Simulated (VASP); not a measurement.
Write the native input for VASP 6.6.1 that does the following.

```yaml
Task: single point
Functional: PBE
Potentials_or_basis: VASP PAW PBE potentials, release 64 (Nb_sv, Te)
Cutoff: 500 eV
k_mesh: 3 × 3 × 3
Occupations: gaussian, width 0.2 eV
Spin: no spin polarisation
Dipole_correction: no
Further_INCAR_settings: ALGO = Normal; EDIFF = 1e-06; NBANDS = 38
```

The structure of NbTe7 lies in POSCAR:

```
NbTe7
1.0
    0.0000000000      5.1222764268      5.1222764268
    5.1222764268      0.0000000000      5.1222764268
    5.1222764268      5.1222764268      0.0000000000
Nb Te
1 7
Direct
    0.5000000000      0.5000000000      0.5000000000
    0.2334019069      0.7665980931      0.7665980931
    0.7665980931      0.2334019069      0.2334019069
    0.7665980931      0.2334019069      0.7665980931
    0.2334019069      0.7665980931      0.2334019069
    0.7665980931      0.7665980931      0.2334019069
    0.2334019069      0.2334019069      0.7665980931
    0.2500000000      0.2500000000      0.2500000000
```

The cell was generated, and may not be a known phase.

The input as run:

INCAR

```
SYSTEM = NbTe7
PREC = Accurate
ENCUT = 500
EDIFF = 1E-6
ISMEAR = 0
SIGMA = 0.2
LREAL = .FALSE.
LASPH = .TRUE.
NELM = 120
ALGO = Normal
ISIF = 2
LWAVE = .FALSE.
LCHARG = .FALSE.
GGA = PE
NBANDS = 38
GGA_COMPAT = .FALSE.
```

KPOINTS

```
Automatic mesh
0
G
  3 3 3
  0 0 0
```

Potentials or basis: VASP PAW PBE potentials, release 64 (Nb_sv, Te).

The run is started by

```console
$ cat potpaw_PBE.64/Nb_sv/POTCAR potpaw_PBE.64/Te/POTCAR > POTCAR
$ mpirun -np 1 vasp_std > vasp.out
```

Results of the run:

```json
{
  "Pressure": "-0.2 GPa",
  "Largest force": "0.024 eV/Å",
  "Band gap on the k mesh": "zero (an odd number of electrons rules out a gap without spin polarisation)"
}
```

Caveat: spin-orbit coupling is left out, which moves the levels of the heavy elements; an odd number of electrons without spin polarisation forces a metal; a magnetic or distorted state may lie lower.

It took 89 s on 1 thread of Intel Xeon 8481C, with other jobs on the host, peak memory 0.39 GiB.
